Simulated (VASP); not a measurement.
Set up this calculation in VASP 6.6.1, as the native input.

```yaml
Task: single point
Functional: r2SCAN
Potentials_or_basis: VASP PAW PBE potentials, release 64 (Be)
Cutoff: 520 eV
k_mesh: 11 × 11 × 16
Occupations: fermi-dirac, width 0.1 eV
Spin: no spin polarisation
Dipole_correction: no
Further_INCAR_settings: ALGO = Normal; EDIFF = 1e-06; NBANDS = 10
```

Be:

```
CELL_PARAMETERS angstrom
3.61769 0.00000 0.00000
-1.80884 3.13301 0.00000
0.00000 0.00000 2.22147
ATOMIC_POSITIONS crystal
Be 0.00000 0.00000 0.00000
Be 0.33333 0.66667 0.50000
Be 0.66667 0.33333 0.50000
```

This isn't the form of Be at room conditions, which is hcp.

One way to write it, as run:

POSCAR

```
Be
1.0
    3.6176884346      0.0000000000      0.0000000000
   -1.8088442173      3.1330100873      0.0000000000
    0.0000000000      0.0000000000      2.2214735483
Be
3
Direct
    1.0000000000      1.0000000000      1.0000000000
    0.3333333333      0.6666666667      0.5000000000
    0.6666666667      0.3333333333      0.5000000000
```

INCAR.step1

```
PREC = Accurate
ENCUT = 520
ISMEAR = -1
SIGMA = 0.1
LREAL = F
LASPH = T
NELM = 80
NBANDS = 10
GGA = PE
ALGO = Normal
EDIFF = 1E-4
LWAVE = T
LCHARG = F
```

INCAR.step2

```
PREC = Accurate
ENCUT = 520
EDIFF = 1E-6
ISMEAR = -1
SIGMA = 0.1
LREAL = F
LASPH = T
NELM = 80
ALGO = Normal
ISIF = 2
LWAVE = F
LCHARG = F
METAGGA = R2SCAN
LMIXTAU = T
NBANDS = 10
ISTART = 1
```

KPOINTS

```
Automatic mesh
0
Gamma
  11 11 16
```

Potentials or basis: VASP PAW PBE potentials, release 64 (Be).

Command:

```bash
$ cat potpaw_PBE.64/Be/POTCAR > POTCAR
$ cp INCAR.step1 INCAR
$ mpirun -np 1 vasp_std > vasp.out
$ cp INCAR.step2 INCAR
$ mpirun -np 1 vasp_std > vasp.out
```

It gave:

The pressure is -4.1 GPa and the band gap on the k mesh is zero (bands 3 and 4 overlap by 5.04 eV).

Caveat: the cell stands under tension; the PAW data sets were made with another functional, which shifts forces and pressure a little.

Wall time 76 s on 1 thread of Intel Xeon 8481C, with other jobs on the host, peak memory 0.16 GiB.
